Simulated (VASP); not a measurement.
# In2SiS5 (Cmcm) in VASP: single point with PBE

Aim: the single point of In2SiS5 with PBE.

Everything below comes from runs of VASP 6.6.1. Logs are shortened: lines on timing, memory, paths and dates and some standing lists are left out, and cuts for length are marked.

## 1. The cell of the first run

The structure is orthorhombic, space group Cmcm (No. 63). The conventional cell has a = 5.074 Å, b = 12.610 Å, c = 11.740 Å, α = 90.00°, β = 90.00°, γ = 90.00°. Within 3.3 Å of In (site symmetry m) lie 6 S at 2.50 to 2.97 Å. Within 3.0 Å of Si (site symmetry m2m) lie 6 S at 2.23 to 2.58 Å. S (site symmetry m) has 1 Si at 2.23 Å and 2 In at 2.50 to 2.65 Å and 3 S at 3.05 to 3.23 Å within 3.3 Å. Within 3.3 Å of S (site symmetry m) lie 1 Si at 2.32 Å and 3 In at 2.62 to 2.97 Å and 3 S at 3.16 to 3.25 Å. Within 3.4 Å of S (site symmetry m2m) lie 2 Si at 2.58 Å and 2 In at 2.61 Å and 4 S at 3.25 Å.

## 2. Single point, PBE

The input, INCAR:

```
  PREC = Accurate
  ENCUT = 500
  EDIFF = 1E-6
  ISMEAR = 0
  SIGMA = 0.1
  LREAL = False
  LASPH = True
  NELM = 120
  ALGO = Normal
  ISIF = 2
  LWAVE = False
  LCHARG = False
  GGA = PE
  NBANDS = 74
  GGA_COMPAT = False
```

The input, KPOINTS:

```
Automatic mesh
0
Gamma
  4 4 2
```

The input, POSCAR:

```
In2SiS5
1.0
    2.5369270886     -6.3050725205      0.0000000000
    2.5369270886      6.3050725205      0.0000000000
    0.0000000000      0.0000000000     11.7397129231
In Si S
4 2 10
Direct
    0.1434939048      0.8565060952      0.4254577174
    0.1434939048      0.8565060952      0.0745422826
    0.8565060952      0.1434939048      0.9254577174
    0.8565060952      0.1434939048      0.5745422826
    0.8084038422      0.1915961578      0.2500000000
    0.1915961578      0.8084038422      0.7500000000
    0.9376059416      0.0623940584      0.3800240206
    0.9376059416      0.0623940584      0.1199759794
    0.6872051875      0.3127948125      0.3982312472
    0.6872051875      0.3127948125      0.1017687528
    0.0623940584      0.9376059416      0.8800240206
    0.0623940584      0.9376059416      0.6199759794
    0.3127948125      0.6872051875      0.8982312472
    0.3127948125      0.6872051875      0.6017687528
    0.2709459744      0.7290540256      0.2500000000
    0.7290540256      0.2709459744      0.7500000000
```

Potentials or basis: VASP PAW PBE potentials, release 64 (In_d, Si, S).

Run with:

```sh
$ cat potpaw_PBE.64/In_d/POTCAR potpaw_PBE.64/Si/POTCAR potpaw_PBE.64/S/POTCAR > POTCAR
$ mpirun -np 1 vasp_std > vasp.out
```

OUTCAR:

```text
PREC = Accurate
   ENCUT = 500
   EDIFF = 1E-6
   ISMEAR = 0
   LREAL = False
   LASPH = True
   NELM = 120
   ISIF = 2
   GGA = PE

 ion  position               nearest neighbor table
   1  0.143  0.857  0.425-  12 2.50  15 2.61   9 2.62   9 2.62   7 2.65  14 2.97   4 4.02
   2  0.143  0.857  0.075-  11 2.50  15 2.61  10 2.62  10 2.62   8 2.65  13 2.97   3 4.02
   3  0.857  0.143  0.925-   8 2.50  16 2.61  13 2.62  13 2.62  11 2.65  10 2.97   2 4.02
   4  0.857  0.143  0.575-   7 2.50  16 2.61  14 2.62  14 2.62  12 2.65   9 2.97   1 4.02
   5  0.808  0.192  0.250-   7 2.23   8 2.23   9 2.32  10 2.32  15 2.58  15 2.58
   6  0.192  0.808  0.750-  11 2.23  12 2.23  13 2.32  14 2.32  16 2.58  16 2.58
   7  0.938  0.062  0.380-   5 2.23   4 2.50   1 2.65
   8  0.938  0.062  0.120-   5 2.23   3 2.50   2 2.65
   9  0.687  0.313  0.398-   5 2.32   1 2.62   1 2.62   4 2.97
  10  0.687  0.313  0.102-   5 2.32   2 2.62   2 2.62   3 2.97
  11  0.062  0.938  0.880-   6 2.23   2 2.50   3 2.65
  12  0.062  0.938  0.620-   6 2.23   1 2.50   4 2.65
  13  0.313  0.687  0.898-   6 2.32   3 2.62   3 2.62   2 2.97
  14  0.313  0.687  0.602-   6 2.32   4 2.62   4 2.62   1 2.97
  15  0.271  0.729  0.250-   5 2.58   5 2.58   2 2.61   1 2.61
  16  0.729  0.271  0.750-   6 2.58   6 2.58   4 2.61   3 2.61

  LATTYP: Found a base centered orthorhombic cell.
 ALAT       =     5.0738541772
 B/A-ratio  =     2.4853187736
 C/A-ratio  =     2.3137663230

  Lattice vectors:

 A1 = (   2.5369270886,  -6.3050725205,   0.0000000000)
 A2 = (   2.5369270886,   6.3050725205,   0.0000000000)
 A3 = (   0.0000000000,   0.0000000000,  11.7397129231)

Analysis of symmetry for initial positions (statically):
=====================================================================
 Subroutine PRICEL returns:
 Original cell was already a primitive cell.

 Routine SETGRP: Setting up the symmetry group for a
 base centered orthorhombic supercell.

 Subroutine GETGRP returns: Found  8 space group operations
 (whereof  4 operations were pure point group operations)
 out of a pool of  8 trial point group operations.

The static configuration has the point symmetry C_2h.
 The point group associated with its full space group is D_2h.

Analysis of symmetry for dynamics (positions and initial velocities):
=====================================================================
 Subroutine PRICEL returns:
 Original cell was already a primitive cell.

 Routine SETGRP: Setting up the symmetry group for a
 base centered orthorhombic supercell.

 Subroutine GETGRP returns: Found  8 space group operations
 (whereof  4 operations were pure point group operations)
 out of a pool of  8 trial point group operations.

The dynamic configuration has the point symmetry C_2h.
 The point group associated with its full space group is D_2h.

 Subroutine INISYM returns: Found  8 space group operations
 (whereof  4 operations are pure point group operations),
 and found     1 'primitive' translations

----------------------------------------------------------------------------------------

                                     Primitive cell

  volume of cell :     375.5654

  direct lattice vectors                    reciprocal lattice vectors
     2.536927089 -6.305072521  0.000000000     0.197088833 -0.079301229  0.000000000
     2.536927089  6.305072521  0.000000000     0.197088833  0.079301229  0.000000000
     0.000000000  0.000000000 11.739712923     0.000000000  0.000000000  0.085180959

  length of vectors
     6.796318014  6.796318014 11.739712923     0.212444565  0.212444565  0.085180959

  position of ions in fractional coordinates (direct lattice)
     0.143493905  0.856506095  0.425457717
     0.143493905  0.856506095  0.074542283
     0.856506095  0.143493905  0.925457717
     0.856506095  0.143493905  0.574542283
     0.808403842  0.191596158  0.250000000
     0.191596158  0.808403842  0.750000000
[... 8 lines left out ...]
     0.270945974  0.729054026  0.250000000
     0.729054026  0.270945974  0.750000000

  ion indices of the primitive-cell ions
   primitive index   ion index
                 1           1
                 2           2
                 3           3
                 4           4
                 5           5
                 6           6
[... 8 lines left out ...]
                15          15
                16          16

----------------------------------------------------------------------------------------

 KPOINTS: Automatic mesh

Automatic generation of k-mesh.
 Grid dimensions read from file:
 generate k-points for:    4    4    2

 Generating k-lattice:

  Cartesian coordinates                     Fractional coordinates (reciprocal lattice)
     0.049272208 -0.019825307  0.000000000     0.250000000  0.000000000  0.000000000
     0.049272208  0.019825307  0.000000000     0.000000000  0.250000000  0.000000000
     0.000000000  0.000000000  0.042590479     0.000000000  0.000000000  0.500000000

  Length of vectors
     0.053111141  0.053111141  0.042590479

  Shift w.r.t. Gamma in fractional coordinates (k-lattice)
     0.000000000  0.000000000  0.000000000

 Subroutine IBZKPT returns following result:
 ===========================================

 Found     14 irreducible k-points:

 Following reciprocal coordinates:
            Coordinates               Weight
  0.000000  0.000000  0.000000      1.000000
  0.250000  0.000000  0.000000      4.000000
  0.500000  0.000000  0.000000      2.000000
  0.250000  0.250000  0.000000      2.000000
  0.500000  0.250000  0.000000      4.000000
 -0.250000  0.250000  0.000000      2.000000
  0.500000  0.500000  0.000000      1.000000
  0.000000  0.000000  0.500000      1.000000
  0.250000  0.000000  0.500000      4.000000
  0.500000  0.000000  0.500000      2.000000
  0.250000  0.250000  0.500000      2.000000
  0.500000  0.250000  0.500000      4.000000
 -0.250000  0.250000  0.500000      2.000000
  0.500000  0.500000  0.500000      1.000000
   k-points           NKPTS =     14   k-points in BZ     NKDIM =     14   number of bands    NBANDS=     74
   number of dos      NEDOS =    301   number of ions     NIONS =     16
   total plane-waves  NPLWV = 225000
   dimension x,y,z NGX =    50 NGY =   50 NGZ =   90
   dimension x,y,z NGXF=   100 NGYF=  100 NGZF=  180
   ions per type =               4   2  10
   NGX,Y,Z   is equivalent  to a cutoff of  12.23, 12.23, 12.74 a.u.
   NGXF,Y,Z  is equivalent  to a cutoff of  24.46, 24.46, 25.49 a.u.
 SYSTEM =  unknown system
   PREC   = accura    normal or accurate (medium, high low for compatibility)
   ISTART =      0    job   : 0-new  1-cont  2-samecut
   ICHARG =      2    charge: 1-file 2-atom 10-const
   ISPIN  =      1    spin polarized calculation?
   LNONCOLLINEAR =      F non collinear calculations
   LSORBIT =      F    spin-orbit coupling
   LASPH  =      T    aspherical Exc in radial PAW
   ENCUT  =  500.0 eV  36.75 Ry    6.06 a.u.  12.39 12.39 21.40*2*pi/ulx,y,z
   NELM   =    120;   NELMIN=  2; NELMDL= -5     # of ELM steps
   EDIFF  = 0.1E-05   stopping-criterion for ELM
   LREAL  =      F    real-space projection
[... 7 lines left out ...]
   TEBEG  =    0.0;   TEEND  =   0.0 temperature during run
   PSTRESS=    0.0 pullay stress
   NELECT =     120.0000    total number of electrons
   NUPDOWN=      -1.0000    fix difference up-down
   EMIN   =  10.00;   EMAX   =-10.00  energy-range for DOS
   EFERMI =   0.00;   METHOD = LEGACY
   ISMEAR =     0;   SIGMA  =   0.10  broadening in eV -4-tet -1-fermi 0-gaus
   EFERMI_NEDOS =   21; number of points for ismear=-14 and -15
   IALGO  =     38    algorithm
   IMIX   =      4    mixing-type and parameters
     AMIX     =   0.40;   BMIX     =  1.00
     AMIX_MAG =   1.60;   BMIX_MAG =  1.00
  volume/ion in A,a.u.               =      23.47       158.40
  Fermi-wavevector in a.u.,A,eV,Ry     =   1.119198  2.114977 17.042699  1.252603
  Thomas-Fermi vector in A             =   2.255835
   LORBIT       =      0    0 simple, 1 ext, 2 COOP (PROOUT), +10 PAW based schemes
   GGA     = PE    functional components
   LHFCALC =     F    Hartree Fock is set to
   AEXX    =    0.0000 exact exchange contribution
   IVDW    =     0    specifies the selected vdW correction
   LEPSILON=     F    determine dielectric tensor
   LRPA    =     F    only Hartree local field effects (RPA)
 non-spin polarized calculation
 Gauss-broadening in eV      SIGMA  =   0.10
  energy-cutoff  :      500.00
  volume of cell :      375.57
 maximum number of plane-waves:      9549
 NGX is ok and might be reduce to    50

 number of electron     120.0000004 magnetization

 Free energy of the ion-electron system (eV)
  ---------------------------------------------------
  ext. energy  EPLUGINS =         0.00000000
  ---------------------------------------------------
  free energy    TOTEN  =       -68.15928072 eV

  energy without entropy =      -68.15924794  energy(sigma->0) =      -68.15926433

 E-fermi :   4.0997     XC(G=0):  -9.0417

 val. band max:        3.8633731679   @ k =   0.2500   0.2500   0.0000
 cond. band min:       4.3172512589   @ k =   0.0000   0.0000   0.0000
 fundamental gap:      0.4538780911
 Fermi energy:         4.0996854381

 k-point     1 :       0.0000    0.0000    0.0000
  band No.  band energies     occupation
      1     -10.5203      2.00000
      2     -10.4944      2.00000
      3     -10.4479      2.00000
      4     -10.4178      2.00000
      5     -10.3864      2.00000
      6     -10.3365      2.00000
[... 64 lines left out ...]
     71       9.1390      0.00000
     72       9.5347      0.00000

 k-point     2 :       0.2500    0.0000    0.0000
  band No.  band energies     occupation
      1     -10.5091      2.00000
      2     -10.4575      2.00000
      3     -10.3854      2.00000
      4     -10.3608      2.00000
      5     -10.3261      2.00000
      6     -10.3037      2.00000
[... 64 lines left out ...]
     71       8.8043      0.00000
     72       9.2704      0.00000

 k-point     3 :       0.5000    0.0000    0.0000
  band No.  band energies     occupation
      1     -10.4910      2.00000
      2     -10.4545      2.00000
      3     -10.3275      2.00000
      4     -10.2970      2.00000
      5     -10.2511      2.00000
      6     -10.2128      2.00000
[... 814 lines left out ...]
     71       9.1402      0.00000
     72       9.1402      0.00000

 k-point    14 :       0.5000    0.5000    0.5000
  band No.  band energies     occupation
      1     -10.5622      2.00000
      2     -10.5622      2.00000
      3     -10.4700      2.00000
      4     -10.4700      2.00000
      5     -10.3284      2.00000
      6     -10.3284      2.00000
[... 64 lines left out ...]
     71       9.2659      0.00000
     72       9.2659      0.00000
 [bands above 72 left out]

------------------------ aborting loop because EDIFF is reached ----------------------------------------

  FORCE on cell =-STRESS in cart. coord.  units (eV):
  Direction    XX          YY          ZZ          XY          YZ          ZX
  --------------------------------------------------------------------------------------
  -------------------------------------------------------------------------------------
  Total        1.2929408      0.4171327     -2.0886257      0.0000000      0.0000000      0.0000000
  in kB        5.5157384      1.7795051     -8.9101630      0.0000000      0.0000000      0.0000000
  external PRESSURE =      -0.5383065 kB  Pullay stress =       0.0000000 kB

 VOLUME and BASIS-vectors are now :
 -----------------------------------------------------------------------------
  energy-cutoff  :      500.00
  volume of cell :      375.57
      direct lattice vectors                 reciprocal lattice vectors
     2.536927089 -6.305072521  0.000000000     0.197088833 -0.079301229  0.000000000
     2.536927089  6.305072521  0.000000000     0.197088833  0.079301229  0.000000000
     0.000000000  0.000000000 11.739712923     0.000000000  0.000000000  0.085180959

 POSITION                                       TOTAL-FORCE (eV/Angst)
 -----------------------------------------------------------------------------------
      2.53693      4.49559      4.99475         0.000000     -0.064525     -0.043765
      2.53693      4.49559      0.87510         0.000000     -0.064525      0.043765
      2.53693     -4.49559     10.86461         0.000000      0.064525     -0.043765
      2.53693     -4.49559      6.74496         0.000000      0.064525      0.043765
      2.53693     -3.88902      2.93493         0.000000      0.133207      0.000000
      2.53693      3.88902      8.80478         0.000000     -0.133207     -0.000000
[... 8 lines left out ...]
      2.53693      2.88840      2.93493         0.000000     -0.028761      0.000000
      2.53693     -2.88840      8.80478         0.000000      0.028761      0.000000
 -----------------------------------------------------------------------------------
    total drift:                                0.000000      0.000000      0.000000

  FREE ENERGIE OF THE ION-ELECTRON SYSTEM (eV)
  ---------------------------------------------------
  free  energy   TOTEN  =       -68.1592807158 eV

  energy  without entropy=      -68.1592479387  energy(sigma->0) =      -68.15926433
```

It took 8.6 min on 1 thread of Oxide Virtual Turin-like, shared host; peak memory 0.65 GiB.

Results:

| Property | Result |
| --- | --- |
| Free energy | -68.1593 eV |
| Pressure | -0.1 GPa |
| Largest force | 0.177 eV/Å |
| Band gap on the k mesh | 0.45 eV (least direct gap 0.54 eV) |

Forces on the atoms (eV/Å):
```
In   0.000 -0.065 -0.044
In   0.000 -0.065  0.044
In   0.000  0.065 -0.044
In   0.000  0.065  0.044
Si   0.000  0.133  0.000
Si   0.000 -0.133  0.000
S    0.000 -0.156 -0.083
S    0.000 -0.156  0.083
S    0.000  0.016 -0.024
S    0.000  0.016  0.024
S    0.000  0.156 -0.083
S    0.000  0.156  0.083
S    0.000 -0.016 -0.024
S    0.000 -0.016  0.024
S    0.000 -0.029  0.000
S    0.000  0.029  0.000
```

Caveat: semilocal functionals underestimate gaps, and a narrow one can read as zero; spin-orbit coupling is left out, which moves the levels of the heavy elements. A k mesh can miss the band edges.
